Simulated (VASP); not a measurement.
A run of VASP 6.6.1 is set up as follows.

INCAR

```
PREC     = Accurate       # precision mode
ENCUT    = 600            # plane-wave cutoff, eV
EDIFF    = 1E-6           # SCF threshold, eV
ISMEAR   = 0              # smearing method
SIGMA    = 0.2            # smearing width, eV
LREAL    = False          # projectors in reciprocal space
LASPH    = True           # aspherical terms in the spheres
NELM     = 60             # most SCF steps
ALGO     = Normal         # electronic algorithm
ISIF     = 3              # what is computed and relaxed
LWAVE    = False          # write WAVECAR
LCHARG   = False          # write CHGCAR
GGA      = PE             # functional
IBRION   = 2              # ionic algorithm
NSW      = 36             # ionic steps
EDIFFG   = -0.08          # ionic threshold
```

KPOINTS

```
regular mesh
0
Gamma
  4 4 4
```

POSCAR

```
Mg3Sn2N2
1.0
   -2.7592231900      2.7592231900      4.2370534200
    2.7592231900     -2.7592231900      4.2370534200
    2.7592231900      2.7592231900     -4.2370534200
Mg Sn N
3 2 2
Direct
    0.1747551000      0.1747551000      0.0000000000
    0.8252449000      0.8252449000      0.0000000000
    0.2500000000      0.7500000000      0.5000000000
    0.5000000000      0.5000000000      0.0000000000
    0.7500000000      0.2500000000      0.5000000000
    0.6572021000      0.6572021000      0.0000000000
    0.3427979000      0.3427979000      0.0000000000
```

Potentials or basis: VASP PAW PBE potentials, release 64 (Mg, Sn_d, N).

Run with:

```bash
$ cat potpaw_PBE.64/Mg/POTCAR potpaw_PBE.64/Sn_d/POTCAR potpaw_PBE.64/N/POTCAR > POTCAR
$ mpirun -np 1 vasp_std > vasp.out
```

Predict the space group after relaxing (to 0.1 Å).

I-4m2 (No. 119).

What does it give for the relaxed cell?

a = 7.940 Å, b = 7.940 Å, c = 7.940 Å, α = 149.12°, β = 149.12°, γ = 44.23°.

Estimate the band gap on the k mesh.

zero (bands 22 and 23 overlap by 0.18 eV).

Final structure:
```yaml
crystal:
  lattice:
    - [-2.11361, 2.11361, 7.35588]
    - [2.11361, -2.11361, 7.35588]
    - [2.11361, 2.11361, -7.35588]
  atoms:
    - { symbol: Mg, position: [0.08825, 0.08825, 0.00000] }
    - { symbol: Mg, position: [0.91175, 0.91175, 0.00000] }
    - { symbol: Mg, position: [0.25000, 0.75000, 0.50000] }
    - { symbol: Sn, position: [0.50000, 0.50000, 0.00000] }
    - { symbol: Sn, position: [0.75000, 0.25000, 0.50000] }
    - { symbol: N, position: [0.77863, 0.77863, 0.00000] }
    - { symbol: N, position: [0.22137, 0.22137, 0.00000] }
```

Caveat: a cell axis changed by over 15 % at a fixed basis, so the end point is rough; spin-orbit coupling is left out, which moves the levels of the heavy elements.

The PBE cell relaxation behind this (7 atoms in its input) took 12 min of wall time on one MPI rank of Intel Xeon 6975P-C (Granite Rapids). The host was shared, so the time is rough.
